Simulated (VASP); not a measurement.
Here is a VASP 6.6.1 calculation.

Contents of INCAR:

```
SYSTEM = ZrSi10N16
ALGO = Normal
EDIFF = 1E-6
ENCUT = 520
GGA = PE
GGA_COMPAT = .False.
ISIF = 2
ISMEAR = -1
LASPH = .True.
LCHARG = .False.
LREAL = .False.
LWAVE = .False.
NBANDS = 85
NELECT = 136.0
NELM = 120
PREC = Accurate
SIGMA = 0.01
```

Contents of KPOINTS:

```
Automatic mesh
0
Gamma
  1 1 1
  0.25 0.25 0.25
```

Contents of POSCAR:

```
ZrSi10N16
1.0
    7.6633883300      0.0000000000      0.0000000000
   -3.8316941700      6.6366889800      0.0000000000
    0.0000000000      0.0000000000      5.8522780000
Si Zr N
10 1 16
Direct
    0.2268198656      0.8332979015      0.3608772516
    0.8128125957      0.5726283108      0.1268678624
    0.1865116060      0.4073526736      0.3753929666
    0.5902429183      0.7586781624      0.3761519873
    0.7629743431      0.1660966791      0.1218716883
    0.2184137986      0.8348330043      0.8843961275
    0.8354837126      0.5923518507      0.6215104614
    0.1788634359      0.4215790447      0.8875043188
    0.5545841758      0.7028462557      0.8822374809
    0.7789861219      0.1595367815      0.6347858048
    0.4169145712      0.2559868340     -0.3460590902
    0.3324298112      0.6732277215      0.3734270655
    0.6819022870      0.3270997039      0.1141697301
    0.9677201965      0.6660248828      0.3702377091
    0.2799677512      0.9672083503      0.1227082856
    0.6839733283      0.7084268999      0.1346378282
    0.3542563223      0.3365440217      0.3732496987
    0.0322143138      0.3178609102      0.1305153310
    0.7050897725      0.0214760704      0.3798021898
    0.3185619461      0.6814797279      0.8709157357
    0.7107932701      0.3376730485      0.6181920955
    0.9600010185      0.6695856945      0.8772653999
    0.2677045933      0.9484212714      0.6229346931
    0.6743771410      0.6934355390      0.6214405741
    0.3947726620      0.4198876892      0.9018329273
    0.0420508504      0.3131695649      0.6345282982
    0.6999005541      0.0089427123      0.8769684215
```

Potentials or basis: VASP PAW PBE potentials, release 64 (Si, Zr_sv, N).

Command:

```bash
$ cat potpaw_PBE.64/Si/POTCAR potpaw_PBE.64/Zr_sv/POTCAR potpaw_PBE.64/N/POTCAR > POTCAR
$ mpirun -np 1 vasp_std > vasp.out
```

Task: What does it give for the largest force?

Result: 0.167 eV/Å.

Forces on the atoms (eV/Å):
```
Si  -0.048 -0.069  0.065
Si  -0.004 -0.005 -0.043
Si  -0.003  0.025 -0.042
Si   0.047 -0.093  0.006
Si   0.086  0.063 -0.083
Si  -0.037 -0.102  0.027
Si   0.032 -0.014 -0.002
Si  -0.081  0.017  0.018
Si   0.047 -0.049  0.029
Si   0.049  0.039  0.011
Zr  -0.125 -0.111 -0.002
N   -0.063 -0.015  0.014
N   -0.001  0.029 -0.050
N    0.065  0.047  0.001
N    0.038  0.046 -0.038
N   -0.024 -0.010  0.020
N    0.123  0.029 -0.062
N   -0.059 -0.056  0.007
N    0.013  0.102  0.047
N   -0.116 -0.032  0.070
N    0.045  0.044 -0.084
N    0.055  0.052 -0.006
N    0.006  0.025 -0.071
N   -0.023  0.012  0.033
N    0.041  0.107  0.032
N   -0.031 -0.112  0.068
N   -0.030  0.033  0.035
```

Caveat: the cell carries a net charge on a neutralising background, which shifts energy and pressure.

The PBE single point behind this (27 atoms in its input) needed 5.7 min of wall time on one MPI rank of Intel Xeon 8481C. The host was shared with other jobs, which can slow a run.
